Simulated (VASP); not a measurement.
Here is a VASP 6.6.1 calculation.

INCAR

```
ALGO     = Normal         # electronic algorithm
EDIFF    = 1E-6           # SCF threshold, eV
ENCUT    = 400            # plane-wave cutoff, eV
GGA      = PE             # functional
GGA_COMPAT= F            
ISIF     = 2              # what is computed and relaxed
ISMEAR   = 0              # smearing method
LASPH    = T              # aspherical terms in the spheres
LCHARG   = T              # write CHGCAR
LELF     = T              # ELF
LREAL    = F              # projectors in reciprocal space
LVHAR    = T            
LWAVE    = F              # write WAVECAR
NBANDS   = 64             # bands
NELM     = 120            # most SCF steps
NELMDL   = -8           
PREC     = Accurate       # precision mode
SIGMA    = 0.15           # smearing width, eV
```

Contents of KPOINTS:

```
k-points
0
Gamma
  4 4 1
```

Contents of POSCAR:

```
Al20SiCl4
1.0
    5.7275650000      0.0000000000      0.0000000000
    0.0000000000      5.7275650000      0.0000000000
    0.0000000000      0.0000000000     21.1000000000
Al Si Cl
20 1 4
Direct
    0.0000000000      0.0000000000      0.0473934123
    0.4999999127      0.0000000000      0.0473934123
    0.0000000000      0.4999999127      0.0473934123
    0.4999999127      0.4999999127      0.0473934123
    0.2500937135      0.2499835445      0.1438199526
    0.7500587073      0.2499804018      0.1438190047
    0.2500909200      0.7500098209      0.1438227014
    0.7500545171      0.7500176777      0.1438203791
    0.0001588808     -0.0000127454      0.2397524171
    0.5001671740     -0.0000050632      0.2397593365
    0.0001688327      0.4999936273      0.2397463033
    0.5001671740      0.5000032300      0.2397542180
    0.2502188976      0.2500001309      0.3356941232
    0.7502451740      0.2499887823      0.3356981517
    0.2502286748      0.7499761242      0.3356889100
    0.7502537291      0.7499759496      0.3356946445
    0.0002852870     -0.0000012222      0.4321469668
    0.5002893900     -0.0000644253      0.4321012322
    0.0002774303      0.5000224354      0.4321545024
    0.5002345674      0.4999518993      0.4321398578
   -0.0185349271      0.4210899396      0.7007159242
    0.1849312928      0.2146413004      0.6447704265
    0.1872816808      0.6250652764      0.7566651659
   -0.2217523503      0.6263909707      0.6443859242
   -0.2245856660      0.2183194778      0.7569449289
```

Potentials or basis: VASP PAW PBE potentials, release 64 (Al, Si, Cl).

The run is started by

```console
$ cat potpaw_PBE.64/Al/POTCAR potpaw_PBE.64/Si/POTCAR potpaw_PBE.64/Cl/POTCAR > POTCAR
$ mpirun -np 1 vasp_std > vasp.out
```

Task: What does it give for the largest force?

Result: 0.050 eV/Å.

Task: Estimate the band gap on the k mesh.

Result: Zero (bands 46 and 47 overlap by 0.68 eV).

Forces in eV/Å, atoms in the order of the input:
```
Al   0.000  0.000 -0.001
Al   0.000 -0.001 -0.002
Al   0.001  0.000 -0.001
Al   0.000  0.000 -0.001
Al   0.000  0.000  0.002
Al   0.000  0.000  0.002
Al   0.000  0.000  0.002
Al   0.000  0.000  0.002
Al   0.000  0.000  0.000
Al   0.000  0.000  0.000
Al   0.000  0.000  0.000
Al   0.000  0.000  0.000
Al   0.000  0.000 -0.002
Al   0.000  0.000 -0.002
Al   0.000  0.000 -0.002
Al   0.000  0.000 -0.002
Al   0.000  0.000  0.001
Al   0.000  0.000  0.001
Al   0.000  0.000  0.001
Al   0.000  0.000  0.001
Si  -0.002 -0.002  0.001
Cl  -0.027  0.029  0.027
Cl  -0.028 -0.025 -0.026
Cl   0.026 -0.029  0.028
Cl   0.030  0.027 -0.030
```

Caveat: there is no dipole correction, which matters where the two faces differ.

Run time: the PBE single point behind this (25 atoms in its input) took 18 min (wall time) on one MPI rank of virtual AMD Turin. The host was shared with other jobs, which can slow a run.
